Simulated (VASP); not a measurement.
A run of VASP 6.6.1 is set up as follows.

INCAR

```
ALGO = Normal
EDIFF = 1E-7
EDIFFG = -0.08
ENCUT = 750
GGA = PE
GGA_COMPAT = F
IBRION = 2
ISIF = 3
ISMEAR = 0
LASPH = T
LCHARG = F
LREAL = F
LWAVE = F
NELM = 120
NELMIN = 4
NSW = 36
PREC = Accurate
SIGMA = 0.2
```

File KPOINTS:

```
k-points
0
Gamma
  4 4 4
```

Contents of POSCAR:

```
Li3GeN
1.0
    3.8656067800      0.0000000000      0.0000000000
    0.0000000000      3.8656067800      0.0000000000
    0.0000000000      0.0000000000      3.8656067800
Li Ge N
3 1 1
Direct
    0.0000000000      0.5000000000      0.5000000000
    0.5000000000      0.0000000000      0.5000000000
    0.5000000000      0.5000000000      0.0000000000
    0.5000000000      0.5000000000      0.5000000000
    0.0000000000      0.0000000000      0.0000000000
```

Potentials or basis: VASP PAW PBE potentials, release 64 (Li_sv, Ge_d, N).

The run is started by

```sh
$ cat potpaw_PBE.64/Li_sv/POTCAR potpaw_PBE.64/Ge_d/POTCAR potpaw_PBE.64/N/POTCAR > POTCAR
$ mpirun -np 1 vasp_std > vasp.out
```

(1) What does it give for the relaxed cell?

(2) Predict the relaxed volume.

Answers

(1) a = 4.689 Å, b = 4.689 Å, c = 4.689 Å, α = 90.00°, β = 90.00°, γ = 90.00°.

(2) 20.62 Å³/atom.

Caveat: the k points lie up to 0.34 Å⁻¹ apart in the final cell, too coarse for converged energies and pressures of a metal; the volume moved by over 15 % at a fixed basis, so the end points are rough.

Time and hardware: the PBE cell relaxation behind this (5 atoms in its input) took 1.8 min of wall time on one MPI rank of Intel Xeon 8481C. The host was shared with other jobs, which can slow a run.
